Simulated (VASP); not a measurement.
Wanted: the native input for a VASP 6.6.1 run.

* Task: relaxation of cell and atoms
* Functional: PBEsol
* Potentials or basis: VASP PAW PBE potentials, release 64 (Cr_pv)
* Cutoff: 600 eV
* k mesh: 24 × 24 × 24
* Occupations: gaussian, width 0.1 eV
* Spin: no spin polarisation
* Dipole correction: no
* Further INCAR settings: ALGO = Normal; EDIFF = 1e-06; IBRION = 2; EDIFFG = -0.01; NSW = 100; ISIF = 3

The structure of Cr lies in POSCAR:

```
Cr
1.0
    2.3150681020      0.0000000000      0.0000000000
    0.0000000000      2.3150681020      0.0000000000
    0.0000000000      0.0000000000      2.3150681020
Cr
1
Direct
    0.0000000000      0.0000000000      0.0000000000
```

One way to write it, as run:

INCAR

```
SYSTEM = Cr
PREC     = Accurate       ! precision mode
ENCUT    = 600            ! plane-wave cutoff, eV
EDIFF    = 1E-6           ! SCF threshold, eV
ISMEAR   = 0              ! smearing method
SIGMA    = 0.1            ! smearing width, eV
LREAL    = .FALSE.        ! projectors in reciprocal space
LASPH    = .TRUE.         ! aspherical terms in the spheres
NELM     = 80             ! most SCF steps
ALGO     = Normal         ! electronic algorithm
ISIF     = 3              ! what is computed and relaxed
LWAVE    = .FALSE.        ! write WAVECAR
LCHARG   = .FALSE.        ! write CHGCAR
GGA      = PS             ! functional
IBRION   = 2              ! ionic algorithm
NSW      = 100            ! ionic steps
EDIFFG   = -0.01          ! ionic threshold
```

KPOINTS

```
Automatic mesh
0
G
  24 24 24
  0 0 0
```

Potentials or basis: VASP PAW PBE potentials, release 64 (Cr_pv).

Run with:

```sh
$ cat potpaw_PBE.64/Cr_pv/POTCAR > POTCAR
$ mpirun -np 1 vasp_std > vasp.out
```

It gave:

```
Relaxed volume                         : 12.28 Å³/atom
Relaxed cell                           : a = 2.307 Å, b = 2.307 Å, c = 2.307 Å, α = 90.00°, β = 90.00°, γ = 90.00°
Space group after relaxing (to 0.05 Å) : Pm-3m (No. 221)
Energy gained by relaxing              : 0.9 meV/atom
Ionic steps                            : 3
Pressure after relaxing                : 0.0 GPa
Band gap on the k mesh                 : zero (band 6 reaches 11.15 eV, above the bottom of band 7 at 9.35 eV)
```

Caveat: the PAW data sets were made with another functional, which shifts forces and pressure a little; the run has no spin polarisation.

Run time: 46 s on 1 thread of Intel(R) Xeon(R) Platinum 8559C (Emerald Rapids), on a shared host, peak memory 0.18 GiB.
